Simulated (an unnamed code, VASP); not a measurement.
# Co in VASP and in the unnamed code

```
CELL_PARAMETERS angstrom
0.00000 3.58900 3.58900
1.79450 0.00000 1.79450
1.79450 1.79450 0.00000
ATOMIC_POSITIONS crystal
Co 0.00000 0.00000 0.00000
Co 0.50000 0.00000 0.00000
```

Change from the starting cell: parallel moments scaled by 0.2, plain SCF.

Alike in both runs: task single point; functional PBE; k mesh 6 × 12 × 12; occupations fermi-dirac, width 0.05 eV; collinear spin; Hubbard terms Co d U = 2.7 eV.

|  | VASP | unnamed code |
| --- | --- | --- |
| version | VASP 6.6.1 | unnamed code |
| potentials or method | VASP PAW PBE potentials, release 64 (Co_sv) | PAW, plane waves, scalar-relativistic |
| plane-wave cutoff (eV) | 690 | 420 |
| valence electrons in the cell | 34 | 34 |

VASP gave:

- pressure (GPa): -4.2
- net moment per atom (μB): 1.82
- size of the moment on the site where the two differ most (μB): 1.94

Which values does the unnamed code return?

Pressure (GPa): -2.3; net moment per atom (μB): 1.75; size of the moment on the site where the two differ most (μB): 1.85.

Site moments also hang on the region over which each program counts them. The programs project onto different local orbitals, so the same U acts differently, and such runs can settle in different states. The unnamed code's warnings: filled band counts differ across k points.
